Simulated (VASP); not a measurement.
Set up this calculation in VASP 6.6.1, as the native input.

- Task: single point
- Functional: PBEsol
- Potentials or basis: VASP PAW PBE potentials, release 64 (Sr_sv, Ir)
- Cutoff: 400 eV
- k mesh: 11 × 11 × 11
- Occupations: fermi-dirac, width 0.05 eV
- Spin: no spin polarisation
- Dipole correction: no
- k mesh for the DOS: 17 × 17 × 17
- Occupations for the DOS: tetrahedron
- Further INCAR settings: ALGO = Normal; EDIFF = 1e-06

The system is SrIr (rocksalt type).

```
CELL_PARAMETERS angstrom
0.00000 2.99295 2.99295
2.99295 0.00000 2.99295
2.99295 2.99295 0.00000
ATOMIC_POSITIONS crystal
Sr 0.00000 0.00000 0.00000
Ir 0.50000 0.50000 0.50000
```

These files were run (other wordings do the same):

POSCAR

```
SrIr
1.0
    0.0000000000      2.9929546540      2.9929546540
    2.9929546540      0.0000000000      2.9929546540
    2.9929546540      2.9929546540      0.0000000000
Sr Ir
1 1
Direct
    0.0000000000      0.0000000000      0.0000000000
    0.5000000000      0.5000000000      0.5000000000
```

INCAR.step1

```
SYSTEM = SrIr
PREC = Accurate
ENCUT = 400
EDIFF = 1E-6
ISMEAR = -1
SIGMA = 0.05
LREAL = .FALSE.
LASPH = .TRUE.
NELM = 120
ALGO = Normal
ISIF = 2
LWAVE = .FALSE.
LCHARG = .TRUE.
LMAXMIX = 4
GGA = PS
NBANDS = 16
GGA_COMPAT = .FALSE.
NEDOS = 2001
LORBIT = 11
```

KPOINTS.step1

```
Automatic mesh
0
G
  11 11 11
  0 0 0
```

INCAR.step2

```
SYSTEM = SrIr
PREC = Accurate
ENCUT = 400
EDIFF = 1E-6
ISMEAR = -5
SIGMA = 0.05
LREAL = .FALSE.
LASPH = .TRUE.
NELM = 120
ALGO = Normal
ISIF = 2
LWAVE = .FALSE.
LCHARG = .FALSE.
LMAXMIX = 4
GGA = PS
LORBIT = 11
NEDOS = 2001
ICHARG = 11
GGA_COMPAT = .FALSE.
```

KPOINTS.step2

```
Automatic mesh
0
G
  17 17 17
  0 0 0
```

Potentials or basis: VASP PAW PBE potentials, release 64 (Sr_sv, Ir).

Command:

```console
$ cat potpaw_PBE.64/Sr_sv/POTCAR potpaw_PBE.64/Ir/POTCAR > POTCAR
$ cp INCAR.step1 INCAR
$ cp KPOINTS.step1 KPOINTS
$ mpirun -np 1 vasp_std > vasp.out
$ cp INCAR.step2 INCAR
$ cp KPOINTS.step2 KPOINTS
$ mpirun -np 1 vasp_std > vasp.out
```

Results of the run:

```json
{"Valence electrons inside the program's atomic spheres": "Sr 8.09; Ir 8.05"}
```

It took 55 s on 1 thread of Intel Xeon 8481C (shared host), peak memory 0.22 GiB.
